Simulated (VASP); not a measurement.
CsCl (CsCl type), 2 atoms in the cell. Symmetry: R3m, No. 160, trigonal system. The conventional cell has a = 5.940 Å, b = 5.940 Å, c = 7.275 Å, α = 90.00°, β = 90.00°, γ = 120.00°. Within 4.7 Å of Cs (site symmetry 3m) lie 8 Cl at 3.58 to 3.70 Å and 6 Cs at 4.20 Å. Cl (site symmetry 3m) has 8 Cs at 3.58 to 3.70 Å and 6 Cl at 4.20 Å within 4.7 Å. 

| Quantity | Value |
| --- | --- |
| Program | VASP 6.6.1 |
| Task | single point |
| Functional | PBE0 |
| Potentials or basis | VASP PAW PBE potentials, release 64 (Cs_sv, Cl) |
| Cutoff | 520 eV |
| k mesh | 4 × 4 × 4 |
| Occupations | fermi-dirac, width 0.05 eV |
| Spin | no spin polarisation |
| Dipole correction | no |
| Grid for exact exchange (PRECFOCK) | Normal |
| Further INCAR settings | ALGO = Normal; EDIFF = 1e-06; NBANDS = 15 |
| Share of exact exchange | 0.25 |

Potentials or basis: VASP PAW PBE potentials, release 64 (Cs_sv, Cl).

Run with:

```console
$ cat potpaw_PBE.64/Cs_sv/POTCAR potpaw_PBE.64/Cl/POTCAR > POTCAR
$ cp INCAR.step1 INCAR
$ mpirun -np 1 vasp_std > vasp.out
$ cp INCAR.step2 INCAR
$ mpirun -np 1 vasp_std > vasp.out
```

Hardware: 1 thread of Intel(R) Xeon(R) 6975P-C (Granite Rapids) (shared host).

Task: How long does it take, and how much memory?

Result: Run time: 2.5 min on 1 thread of Intel(R) Xeon(R) 6975P-C (Granite Rapids), with other jobs on the host, peak memory 0.19 GiB. Counts: k points 13.
